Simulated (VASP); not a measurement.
**Ni: single point with PBEsol**

The system is Ni.

```xyz
4
Lattice="2.4121 0.0000 0.0000 -1.2060 2.0889 0.0000 0.0000 0.0000 7.9018" Properties=species:S:1:pos:R:3 pbc="T T T"
Ni    1.2060    2.0889    0.0000
Ni    1.2060    2.0889    3.9509
Ni    0.0000    1.3926    1.9754
Ni    1.2060    0.6963    5.9263
```

This isn't the form of Ni at room conditions, which is fcc.

```yaml
Program: VASP 6.6.1
Task: single point
Functional: PBEsol
Potentials_or_basis: VASP PAW PBE potentials, release 64 (Ni)
Cutoff: 520 eV
k_mesh: 17 × 17 × 5
Occupations: fermi-dirac, width 0.1 eV
Spin: no spin polarisation
```

The pressure is 10.4 GPa. The band gap on the k mesh is zero (bands 20 and 21 overlap by 0.65 eV).

Levels at points of the mesh, in eV from the Fermi level:
```csv
k point,band 16,band 17,band 18,band 19,band 20,band 21,band 22,band 23,band 24,band 25
"(0.00, 0.00, 0.00)",-1.10,-1.10,-0.77,-0.77,-0.50,-0.50,-0.42,-0.09,-0.09,6.62
```

Wall time 48 s on 1 thread of Intel(R) Xeon(R) 6975P-C (Granite Rapids), on a shared host, peak memory 0.2 GiB.

Caveat: the cell stands under pressure; the PAW data sets were made with another functional, which shifts forces and pressure a little; the run has no spin polarisation. Spin polarisation is off, so any magnetic state and its effect on volume and gap are missing.
